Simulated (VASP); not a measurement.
Wanted: the native input for a VASP 6.6.1 run.

- Task: single point
- Functional: PBEsol
- Potentials or basis: VASP PAW PBE potentials, release 64 (W_sv, Ge_d)
- Cutoff: 520 eV
- k mesh: 3 × 3 × 3
- Occupations: gaussian, width 0.05 eV
- Spin: collinear spin, zero start
- Starting moments: [0.0, 0.0, 0.0, 0.0, 0.0, 0.0, 0.0, 0.0, 0.0, 0.0, 0.0, 0.0, 0.0, 0.0, 0.0, 0.0] μB
- Fixed moment: 0 μB
- Hubbard terms: W d U = 4.0 eV
- Dipole correction: no
- Further INCAR settings: LREAL = Auto; ALGO = Normal; EDIFF = 1e-07; NBANDS = 130

The structure of Ge15W lies in POSCAR:

```
Ge15W
1.0
    0.0000000000      5.6575400000      5.6575400000
    5.6575400000      0.0000000000      5.6575400000
    5.6575400000      5.6575400000      0.0000000000
W Ge
1 15
Direct
    1.0000000000      0.0000000000      0.0000000000
    0.9994882437      0.9994882437      0.5005117563
    0.9994882437      0.5005117563      0.9994882437
    0.9994882437      0.5005117563      0.5005117563
    0.5005117563      0.9994882437      0.9994882437
    0.5005117563      0.9994882437      0.5005117563
    0.5005117563      0.5005117563      0.9994882437
    0.5000000000      0.5000000000      0.5000000000
    0.1262845516      0.1262845516      0.1262845516
    0.1262845516      0.1262845516      0.6211463453
    0.1262845516      0.6211463453      0.1262845516
    0.1253257359      0.6248914214      0.6248914214
    0.6211463453      0.1262845516      0.1262845516
    0.6248914214      0.1253257359      0.6248914214
    0.6248914214      0.6248914214      0.1253257359
    0.6248914214      0.6248914214      0.6248914214
```

One way to write it, as run:

INCAR

```
  ALGO = Normal
  EDIFF = 1E-7
  ENCUT = 520
  GGA = PS
  ISIF = 2
  ISMEAR = 0
  ISPIN = 2
  LASPH = True
  LCHARG = False
  LDAU = True
  LDAUJ = 0 0
  LDAUL = 2 -1
  LDAUPRINT = 1
  LDAUTYPE = 2
  LDAUU = 4 0
  LMAXMIX = 4
  LORBIT = 11
  LREAL = Auto
  LWAVE = False
  MAGMOM = 0 0 0 0 0 0 0 0 0 0 0 0 0 0 0 0
  NBANDS = 130
  NELM = 150
  NUPDOWN = 0.0
  PREC = Accurate
  SIGMA = 0.05
```

KPOINTS

```
k-points
0
Gamma
  3 3 3
```

Potentials or basis: VASP PAW PBE potentials, release 64 (W_sv, Ge_d).

Run with:

```console
$ cat potpaw_PBE.64/W_sv/POTCAR potpaw_PBE.64/Ge_d/POTCAR > POTCAR
$ mpirun -np 1 vasp_std > vasp.out
```

Results of the run:

| Item | Value |
| --- | --- |
| Pressure | 1.0 GPa |
| Largest force | 0.457 eV/Å |
| Net moment | 0.00 μB per cell |
| Valence electrons inside the program's atomic spheres | W 11.92; Ge 12.40, 12.41, 12.48 (each value once) |

Caveat: the PAW data sets were made with another functional, which shifts forces and pressure a little; the total moment is fixed, so each spin has its own Fermi level; the U is typed as a test and isn't derived for this compound.

It took 19 min on 1 thread of Intel(R) Xeon(R) Processor (Emerald Rapids) (shared host), peak memory 0.79 GiB.
